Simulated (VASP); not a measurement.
Crystal: MgMo (L11 type).

```
CELL_PARAMETERS angstrom
1.40785 -0.81282 4.87623
0.00000 1.62565 4.87623
-1.40785 -0.81282 4.87623
ATOMIC_POSITIONS crystal
Mg 0.00000 0.00000 0.00000
Mo 0.50000 0.50000 0.50000
```

Base run:

- Program: VASP 6.6.1
- Functional: PBEsol
- Potentials or basis: VASP PAW PBE potentials, release 64 (Mg, Mo_sv)
- Cutoff: 520 eV
- k mesh: 10 × 10 × 10
- Occupations: fermi-dirac, width 0.03 eV
- Spin: no spin polarisation

Its results: band gap on the k mesh zero (bands 8 and 9 overlap by 1.46 eV); pressure 0.1 GPa.

Question: The run is repeated on the same cell with these changes: k mesh from 10 × 10 × 10 to 6 × 6 × 6. What comes out?

Answer: Band gap on the k mesh zero (bands 8 and 9 overlap by 1.12 eV); pressure 0.7 GPa.

Caveats: some runs use coarse meshes; the PAW data sets were made with another functional, which shifts forces and pressure a little.

Run times: of two timed runs behind this (inputs of 2 atoms), the shorter took 17 s of wall time and the longer 98 s, on one MPI rank of Intel Xeon 8481C. Launch command: `mpirun -np 1 vasp_std > vasp.out`. The hosts were shared with other jobs, which can slow a run.
